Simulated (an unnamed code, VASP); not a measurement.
# One calculation of NaH, two programs

The input POSCAR:

```
NaH
1.0
    3.9533072841      0.0000000000      0.0000000000
   -1.9766536420      3.4236645370      0.0000000000
    0.0000000000      0.0000000000      4.8283237770
Na H
2 2
Direct
    0.3333333333      0.6666666667      0.2500000000
    0.6666666667      0.3333333333      0.7500000000
    0.6666666667      0.3333333333      0.2500000000
    0.3333333333      0.6666666667      0.7500000000
```

File INCAR.step1:

```
  ALGO = Normal
  EDIFF = 1E-5
  ENCUT = 520
  GGA = PE
  ISIF = 2
  ISMEAR = 0
  LASPH = True
  LREAL = False
  LWAVE = True
  NBANDS = 16
  NELM = 60
  PREC = Accurate
  SIGMA = 0.01
```

Contents of INCAR.step2:

```
  AEXX = 0.1
  ALGO = Normal
  EDIFF = 1E-6
  ENCUT = 520
  ISIF = 2
  ISMEAR = 0
  ISTART = 1
  LASPH = True
  LCHARG = True
  LELF = True
  LHFCALC = True
  LMIXTAU = True
  LREAL = False
  LVHAR = True
  LWAVE = False
  METAGGA = R2SCAN
  NBANDS = 16
  NELM = 60
  PREC = Accurate
  PRECFOCK = Normal
  SIGMA = 0.01
```

Contents of KPOINTS:

```
k-points
0
Gamma
  6 6 4
```

Input for the unnamed code:

```yaml
crystal:
  lattice:
    - [3.9533072841, 0.0, 0.0]
    - [-1.976653642, 3.423664537, 0.0]
    - [0.0, 0.0, 4.828323777]
  atoms:
    - { symbol: Na, position: [0.3333333333, 0.6666666667, 0.25] }
    - { symbol: Na, position: [0.6666666667, 0.3333333333, 0.75] }
    - { symbol: H, position: [0.6666666667, 0.3333333333, 0.25] }
    - { symbol: H, position: [0.3333333333, 0.6666666667, 0.75] }
kpoints:
  mp_grid: { grid: [6, 6, 4] }
  band_path:
    path:
      - [0.0, 0.0, 0.0]
      - [0.5, 0.0, 0.0]
      - [0.3333333333, 0.3333333333, 0.0]
      - [0.0, 0.0, 0.5]
      - [0.5, 0.0, 0.5]
      - [0.3333333333, 0.3333333333, 0.5]
      - [0.1, 0.1, 0.0]
      - [0.3, 0.3, 0.0]
    npoints: 1
hamiltonian:
  xc: r2scanh
scf:
  occupations: { method: fixed }
  n_extra_bands: 5
output:
  forces: true
  stress: true
  eigenvalues: true
```

Alike in both runs: task single point; functional r2SCANh; k mesh 6 × 6 × 4; no spin polarisation.

```csv
,VASP,unnamed code
version,VASP 6.6.1,unnamed code
potentials or method,"VASP PAW PBE potentials, release 64 (Na_pv, H)","plane waves, PAW"
plane-wave cutoff (eV),520,500
occupations,"gaussian, width 0.01 eV",fixed
valence electrons in the cell,16,20
```

VASP gave:

- gap on the k mesh at the Fermi level (eV): 4.27
- pressure (GPa): -0.2
- traceless stress, the component that is largest in VASP (GPa): -0.10

Problem. Which values does the unnamed code return?

Solution. gap on the k mesh at the Fermi level (eV): 4.26; pressure (GPa): -0.1; traceless stress, the component that is largest in VASP (GPa): -0.03.

VASP's potentials were made for PBE, not for r2SCANh. VASP's potentials hold 16 valence electrons a cell and the unnamed code's 20, so a difference there can come from the potentials and not from the codes. The unnamed code's warnings: stress exchange threshold loose, stress scf threshold loose.
